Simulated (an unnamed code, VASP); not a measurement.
**As in VASP and in the unnamed code**

File INCAR:

```
PREC     = Accurate       # precision mode
ENCUT    = 520            # plane-wave cutoff, eV
EDIFF    = 1E-6           # SCF threshold, eV
ISMEAR   = -1             # smearing method
SIGMA    = 0.1            # smearing width, eV
LREAL    = F              # projectors in reciprocal space
LASPH    = T              # aspherical terms in the spheres
NELM     = 100            # most SCF steps
ALGO     = Normal         # electronic algorithm
ISIF     = 2              # what is computed and relaxed
LWAVE    = F              # write WAVECAR
LCHARG   = F              # write CHGCAR
NBANDS   = 18             # bands
```

File KPOINTS:

```
regular mesh
0
Gamma
  10 10 9
```

File POSCAR:

```
As
1.0
    1.9046173206     -5.5175366112      0.0000000000
    1.9046173206      5.5175366112      0.0000000000
    0.0000000000      0.0000000000      4.3337450764
As
4
Direct
    0.1126981204      0.8873018796      0.9457082203
    0.6126981204      0.3873018796      0.5542917797
    0.8873018796      0.1126981204      0.0542917797
    0.3873018796      0.6126981204      0.4457082203
```

Input for the unnamed code:

```yaml
crystal:
  lattice:
    - [1.9046173206, -5.5175366112, 0.0]
    - [1.9046173206, 5.5175366112, 0.0]
    - [0.0, 0.0, 4.3337450764]
  atoms:
    - { symbol: As, position: [0.1126981204, 0.8873018796, 0.9457082203] }
    - { symbol: As, position: [0.6126981204, 0.3873018796, 0.5542917797] }
    - { symbol: As, position: [0.8873018796, 0.1126981204, 0.0542917797] }
    - { symbol: As, position: [0.3873018796, 0.6126981204, 0.4457082203] }
hamiltonian:
  xc: lda
  pseudopotentials:
    kind: paw
    paw:
      As: "pseudopotentials/As.paw"
basis:
  ecutwfc: 420
  fft_grid_basis: typed
kpoints:
  mp_grid: { grid: [10, 10, 9], shift: [0, 0, 0] }
magnetization:
  spin_polarized: false
scf:
  occupations: { method: fermi_dirac, width: 0.1 }
  lower_state_search: "off"
output:
  stress: true
  write_density: true
  write_potential: true
  elf: true
  volumetric_format: npy
```

Alike in both runs: task single point; functional LDA; k mesh 10 × 10 × 9; occupations fermi-dirac, width 0.1 eV; no spin polarisation.

|  | VASP | unnamed code |
| --- | --- | --- |
| version | VASP 6.6.1 | unnamed code |
| potentials or method | VASP PAW LDA potentials, release 64 (As) | plane waves (420 eV) with PAW, scalar-relativistic |
| plane-wave cutoff (eV) | 520 | 420 |
| valence electrons in the cell | 20 | 60 |

```tsv
	VASP	unnamed code	unnamed code less VASP
pressure (GPa)	-4.9	-5.2	-0.31
traceless stress, the component that is largest in VASP (GPa)	-0.45	-0.46	-0.005
```

The unnamed code warns that its potentials were made for another functional, while VASP's fit it. LDA's correlation is that of Perdew and Zunger in VASP and of Perdew and Wang (1992) in the unnamed code. VASP's potentials hold 20 valence electrons a cell and the unnamed code's 60, so a difference there can come from the potentials and not from the codes.
